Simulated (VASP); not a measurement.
A run of VASP 6.6.1:

Contents of INCAR:

```
PREC = Accurate ; ENCUT = 600
EDIFF = 1E-6 ; ISMEAR = 0
SIGMA = 0.15 ; LREAL = F
LASPH = T ; NELM = 120
ALGO = Normal ; ISIF = 2
LWAVE = F ; LCHARG = F
GGA = PE ; NBANDS = 27
GGA_COMPAT = F
```

KPOINTS

```
regular mesh
0
Gamma
  4 4 2
```

Contents of POSCAR:

```
CdSnO2
1.0
    3.0245018326      0.0000000000      0.0000000000
    0.0000000000      3.0245018326      0.0000000000
    0.0000000000      0.0000000000      6.1525005512
Cd Sn O
1 1 2
Direct
    0.5000000000      0.5000000000      0.5000000000
    0.5000000000      0.5000000000      0.0000000000
    0.0000000000      0.0000000000      0.7346459276
    0.0000000000      0.0000000000      0.2653540724
```

Potentials or basis: VASP PAW PBE potentials, release 64 (Cd, Sn_d, O).

The run is started by

```console
$ cat potpaw_PBE.64/Cd/POTCAR potpaw_PBE.64/Sn_d/POTCAR potpaw_PBE.64/O/POTCAR > POTCAR
$ mpirun -np 1 vasp_std > vasp.out
```

Hardware: 1 thread of Intel(R) Xeon(R) Platinum 8559C (Emerald Rapids) (shared host).

Problem. How long does it take, and how much memory?

Solution. Run time: 10 s on 1 thread of Intel(R) Xeon(R) Platinum 8559C (Emerald Rapids), on a shared host, peak memory 0.18 GiB. Counts: scf iterations 14, k points 12.
